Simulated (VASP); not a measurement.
Set up this calculation in VASP 6.6.1, as the native input.

```
Task                   : single point
Functional             : PBE
Potentials or basis    : VASP PAW PBE potentials, release 64 (Zr_sv, N)
Cutoff                 : 520 eV
k mesh                 : 20 × 20 × 1
Occupations            : methfessel-paxton, width 0.1 eV
Spin                   : no spin polarisation
Dipole correction      : yes
Further INCAR settings : ALGO = Normal; EDIFF = 1e-07; NBANDS = 63
```

The structure of ZrN (m.k) lies in POSCAR:

```
ZrN
1.0
    3.2492474845      0.0000000000      0.0000000000
    0.0000000000      3.2492474845      0.0000000000
    0.0000000000      0.0000000000     25.4878247293
Zr N
6 6
Direct
    0.0000000000      0.0000000000      0.2797885499
    0.5000000000      0.5000000000      0.3659167866
    0.0000000000      0.0000000000      0.4534376866
    0.5000000000      0.5000000000      0.5465623149
    0.0000000000      0.0000000000      0.6340832156
    0.5000000000      0.5000000000      0.7202114493
    0.5000000000      0.5000000000      0.2724158978
    0.0000000000      0.0000000000      0.3638849787
    0.5000000000      0.5000000000      0.4568594241
    0.0000000000      0.0000000000      0.5431405789
    0.5000000000      0.5000000000      0.6361150196
    0.0000000000      0.0000000000      0.7275840979
```

One way to write it, as run:

INCAR

```
SYSTEM = ZrN
PREC     = Accurate       ! precision mode
ENCUT    = 520            ! plane-wave cutoff, eV
EDIFF    = 1E-7           ! SCF threshold, eV
ISMEAR   = 1              ! smearing method
SIGMA    = 0.1            ! smearing width, eV
LREAL    = .FALSE.        ! projectors in reciprocal space
LASPH    = .TRUE.         ! aspherical terms in the spheres
NELM     = 100            ! most SCF steps
ALGO     = Normal         ! electronic algorithm
ISIF     = 2              ! what is computed and relaxed
LWAVE    = .FALSE.        ! write WAVECAR
LCHARG   = .TRUE.         ! write CHGCAR
LDIPOL   = .TRUE.       
IDIPOL   = 3            
DIPOL    = 0.5 0.5 0.500
GGA      = PE             ! functional
LELF     = .TRUE.         ! ELF
LVHAR    = .TRUE.       
LVACPOTAV= .TRUE.       
NBANDS   = 63             ! bands
```

KPOINTS

```
Automatic mesh
0
G
  20 20 1
  0 0 0
```

Potentials or basis: VASP PAW PBE potentials, release 64 (Zr_sv, N).

Run with:

```console
$ cat potpaw_PBE.64/Zr_sv/POTCAR potpaw_PBE.64/N/POTCAR > POTCAR
$ mpirun -np 1 vasp_std > vasp.out
```

Results of the run:

The largest force is 0.044 eV/Å and the band gap on the k mesh is zero (band 51 reaches 7.14 eV, above the bottom of band 52 at 3.62 eV).

Wall time 30 min on 1 thread of Intel Xeon 6975P-C (shared host), peak memory 0.85 GiB.
